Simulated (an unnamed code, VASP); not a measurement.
## TiB2 in VASP and in the unnamed code

```
CELL_PARAMETERS angstrom
2.99438 0.00000 0.00000
-1.49719 2.59321 0.00000
0.00000 0.00000 3.15968
ATOMIC_POSITIONS crystal
Ti 0.00000 0.00000 0.00000
B 0.33333 0.66667 0.50000
B 0.66667 0.33333 0.50000
```

Alike in both runs: functional LDA; k mesh 24 × 24 × 18; occupations fermi-dirac, width 0.15 eV; no spin polarisation.

The unnamed code relaxed the structure, and its values are those at the end. VASP's run is a single point on that final structure, the one shown.

|  | VASP | unnamed code |
| --- | --- | --- |
| version | VASP 6.6.1 | unnamed code |
| potentials or method | VASP PAW LDA potentials, release 64 (Ti_sv, B) | scalar-relativistic, plane waves, PAW |
| plane-wave cutoff (eV) | 520 | 420 |
| valence electrons in the cell | 18 | 18 |

|  | VASP | unnamed code | unnamed code less VASP |
| --- | --- | --- | --- |
| gap on the k mesh at the Fermi level (eV) | none | none | - |
| pressure (GPa) | 0.6 | 0.0 | -0.64 |

The unnamed code warns that its potentials were made for another functional, while VASP's fit it. LDA's correlation is that of Perdew and Zunger in VASP and of Perdew and Wang (1992) in the unnamed code. A gap of «none» marks a metal or a gap that the smearing closes.

Time and hardware:

|  | VASP | unnamed code |
| --- | --- | --- |
| wall time | not given | 14 s |
| run on | 1 core | 4 threads |
| processor | Intel Xeon 8259CL | Intel Xeon Platinum 8259CL (Skylake/Cascade Lake) |
| launch command | `mpirun -np 1 vasp_std > vasp.out` | `dft run input.yaml --threads 4 --pin off --max-ram 10240MiB --backend cpu --events-out ev --progress --plain --runs-dir out` |

Each run was timed once on a shared host, so it is rough. The unnamed code's time covers its whole relaxation, of 4 steps. The unnamed code was a development build.
